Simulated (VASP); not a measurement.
Here is a VASP 6.6.1 calculation.

File POSCAR:

```
H3CN
1.0
    7.6630940000      0.0000000000      0.0000000000
    0.0000000000      7.6630940000      0.0000000000
    0.0000000000      0.0000000000      7.6630940000
N C H
6 6 18
Direct
    0.3480317480      0.4522324795      1.1496270305
    0.4335846591      0.4298655347      1.0359001208
    0.6585721120      0.8954477134      0.7457692676
    0.5940159419      0.8284773748      0.6409813060
    0.7190568196      0.2128122140      0.2912922639
    0.7844742607      0.2069268627      0.4167246285
    0.1842597781      0.5323698235      0.6479236716
   -0.0047239405      0.5433967011      0.7348076378
    0.8254237779      0.6179618833      0.2324778999
    0.8964133808      0.7906728014      0.2069399123
    0.3557570872      0.9539358384      0.2542837136
    0.3213975974      0.9712004055      0.0624421415
    0.2193891919      0.3966022079      0.6121939780
    0.1796402341      0.5857294717      0.5157707840
    0.2878471803      0.5904142635      0.7249030222
   -0.0384962001      0.6755365392      0.7753265195
   -0.1153320056      0.4889408899      0.6636222915
   -0.0012266586      0.4673960674      0.8569515133
    0.7839522783      0.5433184038      0.1178505705
    0.9274974312      0.5501172242      0.2996309324
    0.7160945696      0.6276707554      0.3224415621
    0.9358752483      0.8584130640      0.3339904221
    1.0155689073      0.7797633697      0.1309784273
    0.7990897671      0.8790052686      0.1411048853
    0.3461656610      1.0807123076      0.3168954994
    0.2485941057      0.8697400815      0.2958465601
    0.4747951676      0.9021682365      0.2944111086
    0.3178089685      0.8440585487      0.0010439647
    0.1942165919      1.0257345140      0.0334199215
    0.4042362002      1.0502807352     -0.0155289756
```

File INCAR.step1:

```
SYSTEM = H3CN
  PREC = Accurate
  ENCUT = 580
  ISMEAR = -1
  SIGMA = 0.05
  LREAL = .False.
  LASPH = .True.
  NELM = 120
  NBANDS = 57
  GGA = PE
  ALGO = Normal
  EDIFF = 1E-5
  LWAVE = .True.
  LCHARG = .False.
  GGA_COMPAT = .False.
```

INCAR.step2

```
SYSTEM = H3CN
  PREC = Accurate
  ENCUT = 580
  EDIFF = 1E-6
  ISMEAR = -1
  SIGMA = 0.05
  LREAL = .False.
  LASPH = .True.
  NELM = 120
  ALGO = Normal
  ISIF = 2
  LWAVE = .False.
  LCHARG = .False.
  METAGGA = R2SCAN
  LMIXTAU = .True.
  NBANDS = 57
  ISTART = 1
  GGA_COMPAT = .False.
```

The input KPOINTS:

```
regular mesh
0
Gamma
  1 1 1
  0 0 0
```

Potentials or basis: VASP PAW PBE potentials, release 64 (N, C, H).

Command:

```bash
$ cat potpaw_PBE.64/N/POTCAR potpaw_PBE.64/C/POTCAR potpaw_PBE.64/H/POTCAR > POTCAR
$ cp INCAR.step1 INCAR
$ mpirun -np 1 vasp_gam > vasp.out
$ cp INCAR.step2 INCAR
$ mpirun -np 1 vasp_gam > vasp.out
```

**Question.** Estimate the pressure.

**Answer.** 1.8 GPa.

**Question.** Predict the largest force.

**Answer.** 5.897 eV/Å.

Forces on the atoms (eV/Å):
```
N   -0.226  0.050  0.302
N    0.197 -0.031 -0.292
N    2.723  2.823  4.403
N   -2.697 -2.817 -4.402
N   -1.723  0.131 -3.294
N    1.723 -0.165  3.288
C   -1.880 -0.922 -0.903
C    1.479 -0.452  0.752
C   -0.965 -1.396  1.107
C    0.270  3.228 -0.307
C   -2.014  0.864 -0.326
C   -0.383 -0.412 -0.773
H   -0.126  0.190  0.784
H    0.124  0.728  0.168
H   -0.077  0.132  0.079
H    0.126  0.160 -0.210
H    0.358  0.037 -0.528
H    0.026  0.131 -0.138
H    0.194  0.324 -0.033
H    0.259 -1.104  0.334
H   -0.344 -0.381  0.079
H   -0.497 -0.781 -1.072
H    0.086  0.434 -0.362
H    0.920 -0.366  0.249
H   -0.260  0.170  0.292
H    0.243  0.091  0.760
H    1.650 -0.952  0.106
H    0.139 -0.426 -0.223
H   -0.508  0.121  0.377
H    1.180  0.592 -0.218
```

Caveat: the k points lie up to 0.82 Å⁻¹ apart, too coarse for converged energies, forces and pressures; the standard files for N, O and F lose accuracy on very short bonds; the PAW data sets were made with another functional, which shifts forces and pressure a little.

Run time: the r2SCAN single point behind this (30 atoms in its input) took 9.4 min of wall time on one MPI rank of Intel Xeon 8259CL. The host was shared with other jobs.
